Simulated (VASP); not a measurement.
Set up this calculation in VASP 6.6.1, as the native input.

```yaml
Task: single point
Functional: r2SCAN
Potentials_or_basis: VASP PAW PBE potentials, release 64 (Sb, Pt)
Cutoff: 520 eV
k_mesh: 12 × 12 × 8
Occupations: gaussian, width 0.1 eV
Spin: no spin polarisation
Dipole_correction: no
Further_INCAR_settings: ALGO = Normal; EDIFF = 1e-06; NBANDS = 23
```

The system is SbPt.

```
Sb Pt
1.0
     4.18204    0.00000    0.00000
    -2.09102    3.62175    0.00000
     0.00000    0.00000    5.51936
Sb Pt
2 2
Direct
  0.33333 0.66667 0.25000
  0.66667 0.33333 0.75000
  0.00000 0.00000 0.00000
  0.00000 0.00000 0.50000
```

The input as run:

POSCAR

```
SbPt
1.0
    4.1820371070      0.0000000000      0.0000000000
   -2.0910185535      3.6217503742      0.0000000000
    0.0000000000      0.0000000000      5.5193592873
Sb Pt
2 2
Direct
    0.3333333333      0.6666666667      0.2500000000
    0.6666666667      0.3333333333      0.7500000000
    0.0000000000      0.0000000000      0.0000000000
    0.0000000000      0.0000000000      0.5000000000
```

INCAR.step1

```
SYSTEM = SbPt
ALGO = Normal ; EDIFF = 1E-4
ENCUT = 520 ; GGA = PE
ISMEAR = 0 ; LASPH = .TRUE.
LCHARG = .FALSE. ; LREAL = .FALSE.
LWAVE = .TRUE. ; NBANDS = 23
NELM = 80 ; PREC = Accurate
SIGMA = 0.1
```

INCAR.step2

```
SYSTEM = SbPt
ALGO = Normal ; EDIFF = 1E-6
ENCUT = 520 ; ISIF = 2
ISMEAR = 0 ; ISTART = 1
LASPH = .TRUE. ; LCHARG = .FALSE.
LMIXTAU = .TRUE. ; LREAL = .FALSE.
LWAVE = .FALSE. ; METAGGA = R2SCAN
NBANDS = 23 ; NELM = 80
PREC = Accurate ; SIGMA = 0.1
```

KPOINTS

```
k-points
0
G
  12 12 8
  0 0 0
```

Potentials or basis: VASP PAW PBE potentials, release 64 (Sb, Pt).

Command:

```bash
$ cat potpaw_PBE.64/Sb/POTCAR potpaw_PBE.64/Pt/POTCAR > POTCAR
$ cp INCAR.step1 INCAR
$ mpirun -np 1 vasp_std > vasp.out
$ cp INCAR.step2 INCAR
$ mpirun -np 1 vasp_std > vasp.out
```

Results of the run:

| Property | Result |
| --- | --- |
| Pressure | -0.1 GPa |
| Band gap on the k mesh | zero (bands 15 and 16 overlap by 4.22 eV) |

Caveat: the PAW data sets were made with another functional, which shifts forces and pressure a little; spin-orbit coupling is left out, which moves the levels of the heavy elements.

Wall time 3.1 min on 1 thread of Intel(R) Xeon(R) 6975P-C (Granite Rapids) (shared host), peak memory 0.33 GiB.
